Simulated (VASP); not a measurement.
Input of a VASP 6.6.1 run:

The input INCAR:

```
ALGO     = Normal         # electronic algorithm
EDIFF    = 1E-6           # SCF threshold, eV
ENCUT    = 520            # plane-wave cutoff, eV
GGA      = PE             # functional
ISIF     = 2              # what is computed and relaxed
ISMEAR   = 0              # smearing method
LASPH    = True           # aspherical terms in the spheres
LCHARG   = False          # write CHGCAR
LREAL    = False          # projectors in reciprocal space
LWAVE    = False          # write WAVECAR
NBANDS   = 16             # bands
NELM     = 100            # most SCF steps
PREC     = Accurate       # precision mode
SIGMA    = 0.15           # smearing width, eV
```

KPOINTS

```
k-points
0
Gamma
  16 16 16
```

File POSCAR:

```
GaSb
1.0
   -2.6735500000      2.6735500000      1.5810862174
    2.6735500000     -2.6735500000      1.5810862174
    2.6735500000      2.6735500000     -1.5810862174
Ga Sb
1 1
Direct
    0.2500000000      0.7500000000      0.5000000000
    0.0000000000      0.0000000000      0.0000000000
```

Potentials or basis: VASP PAW PBE potentials, release 64 (Ga_d, Sb).

Run with:

```sh
$ cat potpaw_PBE.64/Ga_d/POTCAR potpaw_PBE.64/Sb/POTCAR > POTCAR
$ mpirun -np 1 vasp_std > vasp.out
```

Q: Estimate the pressure.

A: 4.4 GPa.

Q: Estimate the band gap on the k mesh.

A: Zero (bands 9 and 10 overlap by 5.29 eV).

Stress tensor (GPa, compression positive):
```
5.32 0.00 0.00
0.00 5.32 0.00
0.00 0.00 2.55
```

Caveat: the cell stands under pressure; spin-orbit coupling is left out, which moves the levels of the heavy elements.

The PBE single point behind this (2 atoms in its input) took 3.1 min of wall time on one MPI rank of Intel Xeon 6975P-C (Granite Rapids). The host was shared, so the time is rough.
